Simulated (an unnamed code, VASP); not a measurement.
Two plane-wave programs on Al

File INCAR:

```
SYSTEM = Al
PREC = Accurate
ENCUT = 400
EDIFF = 1E-6
ISMEAR = 1
SIGMA = 0.1
LREAL = .False.
LASPH = .True.
NELM = 120
ALGO = Normal
ISIF = 2
LWAVE = .False.
LCHARG = .False.
LDIPOL = .True.
IDIPOL = 3
DIPOL = 0.5 0.5 0.655
GGA = PE
NBANDS = 30
GGA_COMPAT = .False.
NELMDL = -8
```

The input KPOINTS:

```
regular mesh
0
Gamma
  9 9 1
  0 0 0
```

Contents of POSCAR:

```
Al
1.0
    4.8111003134      0.0000000000      0.0000000000
   -2.4055501567      4.1665350613      0.0000000000
    0.0000000000      0.0000000000     28.4975475017
Al
12
Direct
    0.4944361302      0.5401028804      0.5373933896
    0.8182402211      0.2056347043      0.5280209338
    0.1244968684      0.8606007315      0.5161252445
    0.8424228703      0.5410934488      0.6113353190
    0.1638290211      0.2009268027      0.6148689508
    0.4992944216      0.8780607771      0.6127053043
    0.1727825808      0.5490004544      0.6976377291
    0.5072638764      0.2149671511      0.6976858191
    0.8379533961      0.8795659230      0.6980914140
    0.5014030004      0.5429129275      0.7822958582
    0.8358220419      0.2103037076      0.7823469324
    0.1689358910      0.8774576905      0.7825087935
```

Input for the unnamed code:

```yaml
crystal:
  lattice:
    - [4.8111003134, 0.0, 0.0]
    - [-2.4055501567, 4.1665350613, 0.0]
    - [0.0, 0.0, 28.4975475017]
  atoms:
    - { symbol: Al, position: [0.4944361302, 0.5401028804, 0.5373933896] }
    - { symbol: Al, position: [0.8182402211, 0.2056347043, 0.5280209338] }
    - { symbol: Al, position: [0.1244968684, 0.8606007315, 0.5161252445] }
    - { symbol: Al, position: [0.8424228703, 0.5410934488, 0.611335319] }
    - { symbol: Al, position: [0.1638290211, 0.2009268027, 0.6148689508] }
    - { symbol: Al, position: [0.4992944216, 0.8780607771, 0.6127053043] }
    - { symbol: Al, position: [0.1727825808, 0.5490004544, 0.6976377291] }
    - { symbol: Al, position: [0.5072638764, 0.2149671511, 0.6976858191] }
    - { symbol: Al, position: [0.8379533961, 0.879565923, 0.698091414] }
    - { symbol: Al, position: [0.5014030004, 0.5429129275, 0.7822958582] }
    - { symbol: Al, position: [0.8358220419, 0.2103037076, 0.7823469324] }
    - { symbol: Al, position: [0.168935891, 0.8774576905, 0.7825087935] }
basis:
  ecutwfc: 420
kpoints:
  mp_grid: { grid: [9, 9, 1] }
hamiltonian:
  xc: pbe
  pseudopotentials: { kind: paw, paw: { folder: soft_1 } }
scf:
  occupations: { method: methfessel_paxton, width: 0.1 }
  n_extra_bands: 10
  max_iter: 160
output:
  forces: true
  eigenvalues: true
efield:
  axis: 3
  dipole_correction: true
```

Alike in both runs: task single point; functional PBE; k mesh 9 × 9 × 1; occupations methfessel-paxton of order 1, width 0.1 eV; no spin polarisation.

```csv
,VASP,unnamed code
version,VASP 6.6.1,unnamed code
potentials or method,"VASP PAW PBE potentials, release 64 (Al)","scalar-relativistic, plane waves, PAW"
plane-wave cutoff (eV),400,420
valence electrons in the cell,36,36
```

|  | VASP | unnamed code | unnamed code less VASP |
| --- | --- | --- | --- |
| gap on the k mesh at the Fermi level (eV) | none | none | - |
| rms of the force components (eV/Å) | 0.188 | 0.188 | 0.0000 |

Atom by atom the forces differ by 0.000 eV/Å (rms over components). A gap of «none» marks a metal or a gap that the smearing closes.

Time and hardware:

- unnamed code: 2.9 s of wall time on 1 NVIDIA H100 GPU, with 2 threads of an AMD EPYC 7R13 (Zen 3).

Each time is that of a single run on a host shared with other jobs, which can slow it. A run may also have computed things that aren't shown. The unnamed code was a development build. These times show the scale of the cost.
